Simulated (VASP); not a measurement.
# AcSe (F-43m) in VASP: a series of runs

AcSe is run at these levels: PBE; tasks: single point.

Everything below comes from runs of VASP 6.6.1. Logs are shortened: lines on timing, memory, paths and dates and some standing lists are left out, and cuts for length are marked.

## 1. The cell of the first run

Symmetry: F-43m, No. 216, cubic system. The conventional cell has a = 7.131 Å, b = 7.131 Å, c = 7.131 Å, α = 90.00°, β = 90.00°, γ = 90.00°. Within 4.1 Å of Ac (site symmetry -43m) lie 4 Se at 3.09 Å. Se (site symmetry -43m) has 4 Ac at 3.09 Å within 4.1 Å.

## 2. Single point, PBE

Contents of INCAR:

```
PREC     = Accurate       # precision mode
ENCUT    = 520            # plane-wave cutoff, eV
EDIFF    = 1E-7           # SCF threshold, eV
ISMEAR   = 0              # smearing method
SIGMA    = 0.1            # smearing width, eV
LREAL    = F              # projectors in reciprocal space
LASPH    = T              # aspherical terms in the spheres
NELM     = 60             # most SCF steps
ALGO     = Normal         # electronic algorithm
ISIF     = 2              # what is computed and relaxed
LWAVE    = F              # write WAVECAR
LCHARG   = F              # write CHGCAR
GGA      = PE             # functional
NBANDS   = 16             # bands
```

Contents of KPOINTS:

```
regular mesh
0
Gamma
  4 4 4
```

Contents of POSCAR:

```
AcSe
1.0
    0.0000000000      3.5653111841      3.5653111841
    3.5653111841      0.0000000000      3.5653111841
    3.5653111841      3.5653111841      0.0000000000
Ac Se
1 1
Direct
    0.0000000000      0.0000000000      0.0000000000
    0.2500000000      0.2500000000      0.2500000000
```

Potentials or basis: VASP PAW PBE potentials, release 64 (Ac, Se).

On the command line:

```bash
$ cat potpaw_PBE.64/Ac/POTCAR potpaw_PBE.64/Se/POTCAR > POTCAR
$ mpirun -np 1 vasp_std > vasp.out
```

OUTCAR:

```text
PREC = Accurate
   ENCUT = 520
   EDIFF = 1E-7
   ISMEAR = 0
   LREAL = F
   LASPH = T
   NELM = 60
   ISIF = 2
   GGA = PE

 ion  position               nearest neighbor table
   1  0.000  0.000  0.000-   2 3.09   2 3.09   2 3.09   2 3.09
   2  0.250  0.250  0.250-   1 3.09   1 3.09   1 3.09   1 3.09

  LATTYP: Found a face centered cubic cell.
 ALAT       =     7.1306223682

  Lattice vectors:

 A1 = (   0.0000000000,   3.5653111841,   3.5653111841)
 A2 = (   3.5653111841,   0.0000000000,   3.5653111841)
 A3 = (   3.5653111841,   3.5653111841,   0.0000000000)

Analysis of symmetry for initial positions (statically):
=====================================================================
 Subroutine PRICEL returns:
 Original cell was already a primitive cell.

 Routine SETGRP: Setting up the symmetry group for a
 face centered cubic supercell.

 Subroutine GETGRP returns: Found 24 space group operations
 (whereof 24 operations were pure point group operations)
 out of a pool of 48 trial point group operations.

The static configuration has the point symmetry T_d .

Analysis of symmetry for dynamics (positions and initial velocities):
=====================================================================
 Subroutine PRICEL returns:
 Original cell was already a primitive cell.

 Routine SETGRP: Setting up the symmetry group for a
 face centered cubic supercell.

 Subroutine GETGRP returns: Found 24 space group operations
 (whereof 24 operations were pure point group operations)
 out of a pool of 48 trial point group operations.

The dynamic configuration has the point symmetry T_d .

 Subroutine INISYM returns: Found 24 space group operations
 (whereof 24 operations are pure point group operations),
 and found     1 'primitive' translations

----------------------------------------------------------------------------------------

                                     Primitive cell

  volume of cell :      90.6405

  direct lattice vectors                    reciprocal lattice vectors
     0.000000000  3.565311184  3.565311184    -0.140240213  0.140240213  0.140240213
     3.565311184  0.000000000  3.565311184     0.140240213 -0.140240213  0.140240213
     3.565311184  3.565311184  0.000000000     0.140240213  0.140240213 -0.140240213

  length of vectors
     5.042111431  5.042111431  5.042111431     0.242903174  0.242903174  0.242903174

  position of ions in fractional coordinates (direct lattice)
     0.000000000  0.000000000  0.000000000
     0.250000000  0.250000000  0.250000000

  ion indices of the primitive-cell ions
   primitive index   ion index
                 1           1
                 2           2

----------------------------------------------------------------------------------------

 KPOINTS: regular mesh

Automatic generation of k-mesh.
 Grid dimensions read from file:
 generate k-points for:    4    4    4

 Generating k-lattice:

  Cartesian coordinates                     Fractional coordinates (reciprocal lattice)
    -0.035060053  0.035060053  0.035060053     0.250000000  0.000000000  0.000000000
     0.035060053 -0.035060053  0.035060053     0.000000000  0.250000000  0.000000000
     0.035060053  0.035060053 -0.035060053     0.000000000  0.000000000  0.250000000

  Length of vectors
     0.060725794  0.060725794  0.060725794

  Shift w.r.t. Gamma in fractional coordinates (k-lattice)
     0.000000000  0.000000000  0.000000000

 Subroutine IBZKPT returns following result:
 ===========================================

 Found      8 irreducible k-points:

 Following reciprocal coordinates:
            Coordinates               Weight
  0.000000  0.000000  0.000000      1.000000
  0.250000  0.000000  0.000000      8.000000
  0.500000  0.000000  0.000000      4.000000
  0.250000  0.250000  0.000000      6.000000
  0.500000  0.250000  0.000000     24.000000
 -0.250000  0.250000  0.000000     12.000000
  0.500000  0.500000  0.000000      3.000000
 -0.250000  0.500000  0.250000      6.000000
   k-points           NKPTS =      8   k-points in BZ     NKDIM =      8   number of bands    NBANDS=     16
   number of dos      NEDOS =    301   number of ions     NIONS =      2
   total plane-waves  NPLWV =  64000
   dimension x,y,z NGX =    40 NGY =   40 NGZ =   40
   dimension x,y,z NGXF=    80 NGYF=   80 NGZF=   80
   ions per type =               1   1
   NGX,Y,Z   is equivalent  to a cutoff of  13.19, 13.19, 13.19 a.u.
   NGXF,Y,Z  is equivalent  to a cutoff of  26.38, 26.38, 26.38 a.u.
 SYSTEM =  unknown system
   PREC   = accura    normal or accurate (medium, high low for compatibility)
   ISTART =      0    job   : 0-new  1-cont  2-samecut
   ICHARG =      2    charge: 1-file 2-atom 10-const
   ISPIN  =      1    spin polarized calculation?
   LNONCOLLINEAR =      F non collinear calculations
   LSORBIT =      F    spin-orbit coupling
   LASPH  =      T    aspherical Exc in radial PAW
   ENCUT  =  520.0 eV  38.22 Ry    6.18 a.u.   9.37  9.37  9.37*2*pi/ulx,y,z
   NELM   =     60;   NELMIN=  2; NELMDL= -5     # of ELM steps
   EDIFF  = 0.1E-06   stopping-criterion for ELM
   LREAL  =      F    real-space projection
   EDIFFG = 0.1E-05   stopping-criterion for IOM
   NSW    =      0    number of steps for IOM
   IBRION =     -1    ionic relax: 0-MD 1-quasi-New 2-CG
   NFREE  =      0    steps in history (QN), initial steepest desc. (CG)
   ISIF   =      2    stress and relaxation
   ISYM   =      2    0-nonsym 1-usesym 2-fastsym
   POTIM  = 0.5000    time-step for ionic-motion
   TEBEG  =    0.0;   TEEND  =   0.0 temperature during run
   PSTRESS=    0.0 pullay stress
   NELECT =      17.0000    total number of electrons
   NUPDOWN=      -1.0000    fix difference up-down
   EMIN   =  10.00;   EMAX   =-10.00  energy-range for DOS
   EFERMI =   0.00;   METHOD = LEGACY
   ISMEAR =     0;   SIGMA  =   0.10  broadening in eV -4-tet -1-fermi 0-gaus
   EFERMI_NEDOS =   21; number of points for ismear=-14 and -15
   IALGO  =     38    algorithm
   IMIX   =      4    mixing-type and parameters
     AMIX     =   0.40;   BMIX     =  1.00
     AMIX_MAG =   1.60;   BMIX_MAG =  1.00
  volume/ion in A,a.u.               =      45.32       305.84
  Fermi-wavevector in a.u.,A,eV,Ry     =   0.937095  1.770853 11.947920  0.878147
  Thomas-Fermi vector in A             =   2.064171
   LORBIT       =      0    0 simple, 1 ext, 2 COOP (PROOUT), +10 PAW based schemes
   GGA     = PE    functional components
   LHFCALC =     F    Hartree Fock is set to
   AEXX    =    0.0000 exact exchange contribution
   IVDW    =     0    specifies the selected vdW correction
   LEPSILON=     F    determine dielectric tensor
   LRPA    =     F    only Hartree local field effects (RPA)
 non-spin polarized calculation
 Gauss-broadening in eV      SIGMA  =   0.10
  energy-cutoff  :      520.00
  volume of cell :       90.64
 maximum number of plane-waves:      2468
 NGX is ok and might be reduce to    40
   NGX = 19   NGY = 19   NGZ = 19

 number of electron      16.9999999 magnetization

 Free energy of the ion-electron system (eV)
  ---------------------------------------------------
  ext. energy  EPLUGINS =         0.00000000
  ---------------------------------------------------
  free energy    TOTEN  =       -10.27262113 eV

  energy without entropy =      -10.24187225  energy(sigma->0) =      -10.25724669

 E-fermi :   4.1333     XC(G=0):  -8.0081

 val. band max:        4.1006330655   @ k =   0.5000   0.2500   0.0000
 cond. band min:       4.1362975438   @ k =   0.2500   0.0000   0.0000
 fundamental gap:      0.0356644782
 Fermi energy:         4.1332906107

 k-point     1 :       0.0000    0.0000    0.0000
  band No.  band energies     occupation
      1     -32.4283      2.00000
      2     -12.1005      2.00000
      3     -12.1005      2.00000
      4     -12.1005      2.00000
      5      -9.6158      2.00000
      6       0.0464      2.00000
      7       0.0464      2.00000
      8       0.0464      2.00000
      9       2.9197      2.00000
     10       5.5258      0.00000
     11       5.5258      0.00000
     12       6.9025      0.00000
     13       6.9025      0.00000
     14       6.9025      0.00000
     15       8.4313      0.00000
     16       8.4313      0.00000

 k-point     2 :       0.2500    0.0000    0.0000
  band No.  band energies     occupation
      1     -32.4259      2.00000
      2     -12.3406      2.00000
      3     -12.1171      2.00000
      4     -12.1171      2.00000
      5      -9.3169      2.00000
      6      -0.1302      2.00000
      7       0.2016      2.00000
      8       0.2016      2.00000
      9       4.1363      0.96608
     10       5.2569      0.00000
     11       5.2569      0.00000
     12       6.6234      0.00000
     13       7.4492      0.00000
     14       7.6009      0.00000
     15       7.6009      0.00000
     16       8.0625      0.00000

 k-point     3 :       0.5000    0.0000    0.0000
  band No.  band energies     occupation
      1     -32.4236      2.00000
      2     -12.5385      2.00000
      3     -12.1336      2.00000
      4     -12.1336      2.00000
      5      -9.0693      2.00000
      6      -0.0048      2.00000
      7       0.3451      2.00000
      8       0.3451      2.00000
      9       4.8050      0.00000
     10       5.5053      0.00000
     11       5.6754      0.00000
     12       5.6754      0.00000
     13       6.6241      0.00000
     14       6.6241      0.00000
     15       7.9990      0.00000
     16       8.2530      0.00000

 k-point     4 :       0.2500    0.2500    0.0000
  band No.  band energies     occupation
      1     -32.4252      2.00000
      2     -12.3786      2.00000
      3     -12.1410      2.00000
      4     -12.1410      2.00000
      5      -9.2201      2.00000
      6      -0.3924      2.00000
      7       0.3978      2.00000
      8       0.3978      2.00000
      9       4.1681      0.62206
     10       4.7998      0.00000
     11       5.9569      0.00000
     12       7.1320      0.00000
     13       7.4188      0.00000
     14       7.4188      0.00000
     15       7.8408      0.00000
     16       7.8408      0.00000

 k-point     5 :       0.5000    0.2500    0.0000
  band No.  band energies     occupation
      1     -32.4228      2.00000
      2     -12.5410      2.00000
      3     -12.1926      2.00000
      4     -12.1574      2.00000
      5      -8.9682      2.00000
      6      -0.2471      2.00000
      7       0.5098      2.00000
      8       0.5808      2.00000
      9       4.1006      1.35581
     10       5.1336      0.00000
     11       5.9143      0.00000
     12       6.6798      0.00000
     13       6.8509      0.00000
     14       7.6338      0.00000
     15       7.9342      0.00000
     16       8.1133      0.00000

 k-point     6 :      -0.2500    0.2500    0.0000
  band No.  band energies     occupation
      1     -32.4236      2.00000
      2     -12.4894      2.00000
      3     -12.1939      2.00000
      4     -12.1337      2.00000
      5      -9.0502      2.00000
      6      -0.0894      2.00000
      7       0.3459      2.00000
      8       0.3832      2.00000
      9       4.5119      0.00000
     10       5.0069      0.00000
     11       5.5422      0.00000
     12       6.3423      0.00000
     13       7.4574      0.00000
     14       7.7155      0.00000
     15       7.8667      0.00000
     16       7.9725      0.00000

 k-point     7 :       0.5000    0.5000    0.0000
  band No.  band energies     occupation
      1     -32.4221      2.00000
      2     -12.5976      2.00000
      3     -12.1810      2.00000
      4     -12.1810      2.00000
      5      -8.8913      2.00000
      6      -0.5397      2.00000
      7       0.8350      2.00000
      8       0.8350      2.00000
      9       3.8614      1.99988
     10       4.9884      0.00000
     11       6.5478      0.00000
     12       6.5478      0.00000
     13       6.7843      0.00000
     14       7.4033      0.00000
     15       7.8040      0.00000
     16       8.1673      0.00000

 k-point     8 :      -0.2500    0.5000    0.2500
  band No.  band energies     occupation
      1     -32.4221      2.00000
      2     -12.5683      2.00000
      3     -12.2176      2.00000
      4     -12.1823      2.00000
      5      -8.8808      2.00000
      6      -0.0998      2.00000
      7       0.2842      2.00000
      8       0.8419      2.00000
      9       3.8180      1.99999
     10       4.8661      0.00000
     11       6.2592      0.00000
     12       6.5089      0.00000
     13       7.7096      0.00000
     14       7.8553      0.00000
     15       7.9322      0.00000
     16       7.9901      0.00000

------------------------ aborting loop because EDIFF is reached ----------------------------------------

  FORCE on cell =-STRESS in cart. coord.  units (eV):
  Direction    XX          YY          ZZ          XY          YZ          ZX
  --------------------------------------------------------------------------------------
  -------------------------------------------------------------------------------------
  Total       -0.8152744     -0.8152744     -0.8152744      0.0000000     -0.0000000      0.0000000
  in kB      -14.4109322    -14.4109322    -14.4109322      0.0000000     -0.0000000      0.0000000
  external PRESSURE =     -14.4109322 kB  Pullay stress =       0.0000000 kB

 VOLUME and BASIS-vectors are now :
 -----------------------------------------------------------------------------
  energy-cutoff  :      520.00
  volume of cell :       90.64
      direct lattice vectors                 reciprocal lattice vectors
     0.000000000  3.565311184  3.565311184    -0.140240213  0.140240213  0.140240213
     3.565311184  0.000000000  3.565311184     0.140240213 -0.140240213  0.140240213
     3.565311184  3.565311184  0.000000000     0.140240213  0.140240213 -0.140240213

 POSITION                                       TOTAL-FORCE (eV/Angst)
 -----------------------------------------------------------------------------------
      0.00000      0.00000      0.00000         0.000000      0.000000      0.000000
      1.78266      1.78266      1.78266        -0.000000     -0.000000     -0.000000
 -----------------------------------------------------------------------------------
    total drift:                                0.000000      0.000000      0.000000

  FREE ENERGIE OF THE ION-ELECTRON SYSTEM (eV)
  ---------------------------------------------------
  free  energy   TOTEN  =       -10.2726211324 eV

  energy  without entropy=      -10.2418722518  energy(sigma->0) =      -10.25724669
```

Run time: 15 s. Hardware: 1 thread of Intel Xeon 6975P-C (Granite Rapids), shared host; peak memory 0.24 GiB.

What came out:

| Property | Result |
| --- | --- |
| Free energy | -10.2726 eV |
| Pressure | -1.4 GPa |
| Band gap on the k mesh | zero (an odd number of electrons rules out a gap without spin polarisation) |

Caveat: the k points lie up to 0.38 Å⁻¹ apart, too coarse for converged energies and pressures of a metal; spin-orbit coupling is left out, which moves the levels of the heavy elements; an odd number of electrons without spin polarisation forces a metal; a magnetic or distorted state may lie lower.

## 3. Single point, PBE

This run uses another cell than the first one, of 43.38 Å³/atom.

Contents of INCAR:

```
PREC = Accurate ; ENCUT = 520
EDIFF = 1E-7 ; ISMEAR = 0
SIGMA = 0.1 ; LREAL = F
LASPH = T ; NELM = 80
ALGO = Normal ; ISIF = 2
LWAVE = F ; LCHARG = T
GGA = PE ; LELF = T
LVHAR = T ; NBANDS = 16
```

Contents of KPOINTS:

```
regular mesh
0
Gamma
  10 10 10
```

Contents of POSCAR:

```
AcSe
1.0
    0.0000000000      3.5136997050      3.5136997050
    3.5136997050      0.0000000000      3.5136997050
    3.5136997050      3.5136997050      0.0000000000
Ac Se
1 1
Direct
    0.0000000000      0.0000000000      0.0000000000
    0.2500000000      0.2500000000      0.2500000000
```

Potentials or basis: VASP PAW PBE potentials, release 64 (Ac, Se).

On the command line:

```bash
$ cat potpaw_PBE.64/Ac/POTCAR potpaw_PBE.64/Se/POTCAR > POTCAR
$ mpirun -np 1 vasp_std > vasp.out
```

It took 48 s on 1 thread of Intel Xeon 6975P-C (Granite Rapids), shared host; peak memory 0.29 GiB.

It converged, with:

```yaml
Free_energy: -10.3388 eV
Pressure: 0.0 GPa
Band_gap_on_the_k_mesh: zero (an odd number of electrons rules out a gap without spin polarisation)
```

Levels at points of the mesh, in eV from the Fermi level:
| k point | band 6 | band 7 | band 8 | band 9 | band 10 | band 11 | band 12 | band 13 |
| --- | --- | --- | --- | --- | --- | --- | --- | --- |
| (0.00, 0.00, 0.00) | -4.22 | -4.22 | -4.22 | -1.22 | 1.41 | 1.41 | 2.81 | 2.81 |
| (0.50, 0.00, 0.00) | -4.22 | -3.90 | -3.90 | 0.68 | 1.39 | 1.57 | 1.57 | 2.55 |
| (0.50, 0.50, 0.00) | -4.83 | -3.35 | -3.35 | -0.31 | 0.86 | 2.48 | 2.48 | 2.77 |

Caveat: spin-orbit coupling is left out, which moves the levels of the heavy elements; an odd number of electrons without spin polarisation forces a metal; a magnetic or distorted state may lie lower.

## 4. Single point, PBE

This run uses another cell than the first one, of 47.71 Å³/atom.

Contents of INCAR:

```
PREC     = Accurate       # precision mode
ENCUT    = 520            # plane-wave cutoff, eV
EDIFF    = 1E-7           # SCF threshold, eV
ISMEAR   = 0              # smearing method
SIGMA    = 0.1            # smearing width, eV
LREAL    = F              # projectors in reciprocal space
LASPH    = T              # aspherical terms in the spheres
NELM     = 60             # most SCF steps
ALGO     = Normal         # electronic algorithm
ISIF     = 2              # what is computed and relaxed
LWAVE    = F              # write WAVECAR
LCHARG   = F              # write CHGCAR
GGA      = PE             # functional
NBANDS   = 16             # bands
```

Contents of KPOINTS:

```
Automatic mesh
0
Gamma
  4 4 4
```

Contents of POSCAR:

```
AcSe
1.0
    0.0000000000      3.6267941490      3.6267941490
    3.6267941490      0.0000000000      3.6267941490
    3.6267941490      3.6267941490      0.0000000000
Ac Se
1 1
Direct
    0.0000000000      0.0000000000      0.0000000000
    0.2500000000      0.2500000000      0.2500000000
```

On the command line:

```bash
$ cat potpaw_PBE.64/Ac/POTCAR potpaw_PBE.64/Se/POTCAR > POTCAR
$ mpirun -np 1 vasp_std > vasp.out
```

Run time: 12 s. Hardware: 1 thread of Intel Xeon 6975P-C (Granite Rapids), shared host; peak memory 0.24 GiB.

Results (log left out):

| Quantity | Value |
| --- | --- |
| Free energy | -10.2090 eV |
| Pressure | -2.8 GPa |
| Band gap on the k mesh | zero (an odd number of electrons rules out a gap without spin polarisation) |

Levels at points of the mesh, in eV from the Fermi level:
```
           k point  band 7  band 8  band 9  band 10  band 11  band 12
(0.00, 0.00, 0.00)   -3.95   -3.95   -1.24     1.34     1.34     2.68
(0.50, 0.00, 0.00)   -3.68   -3.68    0.64     1.31     1.48     1.48
(0.50, 0.50, 0.00)   -3.26   -3.26   -0.25     0.82     2.31     2.31
```

Caveat: the k points lie up to 0.38 Å⁻¹ apart, too coarse for converged energies and pressures of a metal; spin-orbit coupling is left out, which moves the levels of the heavy elements; an odd number of electrons without spin polarisation forces a metal; a magnetic or distorted state may lie lower.

## 5. The runs side by side

| cell | k mesh | gap on the mesh (eV) | pressure (GPa) |
| --- | --- | --- | --- |
| a = 5.042 Å, angles 60.0°, 2 atoms | 4 × 4 × 4 | none | -1.4 |
| a = 4.969 Å, angles 60.0°, 2 atoms | 10 × 10 × 10 | none | 0.0 |
| a = 5.129 Å, angles 60.0°, 2 atoms | 4 × 4 × 4 | none | -2.8 |

Alike in all rows: task single point; level PBE; potentials or basis VASP PAW PBE potentials, release 64 (Ac, Se); no spin polarisation; cutoff (eV) 520; smearing gaussian 0.1 eV.

Caveats: some runs use coarse meshes; spin-orbit coupling is left out, which moves the levels of the heavy elements; an odd number of electrons without spin polarisation forces a metal; a magnetic or distorted state may lie lower.

Total energies depend on the potentials used, so only differences within one code and one set of settings carry meaning.

The gap in the log of VASP goes by the Fermi energy; the results here count the filled bands.